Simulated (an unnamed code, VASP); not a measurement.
**Mn in VASP and in the unnamed code**

The input INCAR:

```
  PREC = Accurate
  ENCUT = 520
  EDIFF = 1E-6
  ISMEAR = -1
  SIGMA = 0.05
  LREAL = F
  LASPH = T
  NELM = 150
  ALGO = Normal
  ISIF = 2
  LWAVE = F
  LCHARG = F
  ISPIN = 2
  MAGMOM = -1.53 1.53
  LORBIT = 11
  LMAXMIX = 4
  GGA = B5
  ALDAX = 1.0
  AGGAX = 1.0
  AGGAC = 1.0
  ALDAC = 0.0
  NBANDS = 24
```

KPOINTS

```
regular mesh
0
Gamma
  12 12 12
```

Contents of POSCAR:

```
Mn
1.0
    0.0000000000      2.4029686445      2.4029686445
    2.4029686445      0.0000000000      2.4029686445
    2.4029686445      2.4029686445      0.0000000000
Mn
2
Direct
    0.1250000000      0.1250000000      0.1250000000
    0.8750000000      0.8750000000      0.8750000000
```

Input for the unnamed code:

```yaml
crystal:
  lattice:
    - [0.0, 2.4029686445, 2.4029686445]
    - [2.4029686445, 0.0, 2.4029686445]
    - [2.4029686445, 2.4029686445, 0.0]
  atoms:
    - { symbol: Mn, position: [0.125, 0.125, 0.125], spin: -1.53 }
    - { symbol: Mn, position: [0.875, 0.875, 0.875], spin: 1.53 }
hamiltonian:
  xc: blyp
  pseudopotentials:
    kind: paw
    paw:
      Mn: "pseudopotentials/Mn.paw"
basis:
  ecutwfc: 420
  fft_grid_basis: typed
kpoints:
  mp_grid: { grid: [12, 12, 12], shift: [0, 0, 0] }
magnetization:
  spin_polarized: true
scf:
  occupations: { method: fermi_dirac, width: 0.05 }
  lower_state_search: "off"
output:
  stress: true
```

Alike in both runs: task single point; functional BLYP; k mesh 12 × 12 × 12; occupations fermi-dirac, width 0.05 eV; collinear spin.

|  | VASP | unnamed code |
| --- | --- | --- |
| version | VASP 6.6.1 | unnamed code |
| potentials or method | VASP PAW PBE potentials, release 64 (Mn_pv) | plane waves (420 eV) with PAW, scalar-relativistic |
| plane-wave cutoff (eV) | 520 | 420 |
| valence electrons in the cell | 26 | 30 |

```csv
,VASP,unnamed code,unnamed code less VASP
pressure (GPa),25.6,24.4,-1.19
net moment per atom (μB),0.00,0.00,0.000
size of the moment on the site where the two differ most (μB),0.80,0.73,-0.071
```

VASP's potentials were made for PBE, not for BLYP. Site moments also hang on the region over which each program counts them. The functional is the same, so the differences come from potentials, cutoffs and numerics. VASP's potentials hold 26 valence electrons a cell and the unnamed code's 30, so a difference there can come from the potentials and not from the codes.
